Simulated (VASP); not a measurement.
The system is BC.

```
B C
1.0
     0.00000    1.92480    1.92480
     1.92480    0.00000    1.92480
     1.92480    1.92480    0.00000
B C
1 1
Direct
  0.00000 0.00000 0.00000
  0.50000 0.50000 0.50000
```

```yaml
Program: VASP 6.6.1
Task: relaxation of cell and atoms
Functional: PBE
Potentials_or_basis: VASP PAW PBE potentials, release 64 (B, C)
Cutoff: 600 eV
k_mesh: 8 × 8 × 8
Occupations: gaussian, width 0.1 eV
Spin: no spin polarisation
```

At the start: pressure -45.0 GPa; volume 7.13 Å³/atom.

**Question.** Where does the relaxation end?

**Answer.** Over 3 steps the energy falls by 222.2 meV/atom and the volume is 5.80 Å³/atom (-18.7 %); space group Fm-3m (No. 225, to 0.1 Å) before and after.

The path:
```tsv
step	energy change (eV)	largest force (eV/Å)	pressure (GPa)	volume (Å³)
1	0.0000	0.0000	-45.03	14.26
2	-0.3264	0.0000	37.70	10.51
3	-0.4444	0.0000	-0.08	11.60
```

Final structure:
```
CELL_PARAMETERS angstrom
0.00000 1.79652 1.79652
1.79652 0.00000 1.79652
1.79652 1.79652 0.00000
ATOMIC_POSITIONS crystal
B 0.00000 0.00000 0.00000
C 0.50000 0.50000 0.50000
```

Caveat: the volume moved by over 15 % at a fixed basis, so the end points are rough; an odd number of electrons without spin polarisation forces a metal; a magnetic or distorted state may lie lower.

Time and hardware: the PBE cell relaxation behind this (2 atoms in its input) took 7.5 s of wall time on one MPI rank of Intel Xeon 6975P-C (Granite Rapids). Launch command: `mpirun -np 1 vasp_std > vasp.out`. The host was shared with other jobs.
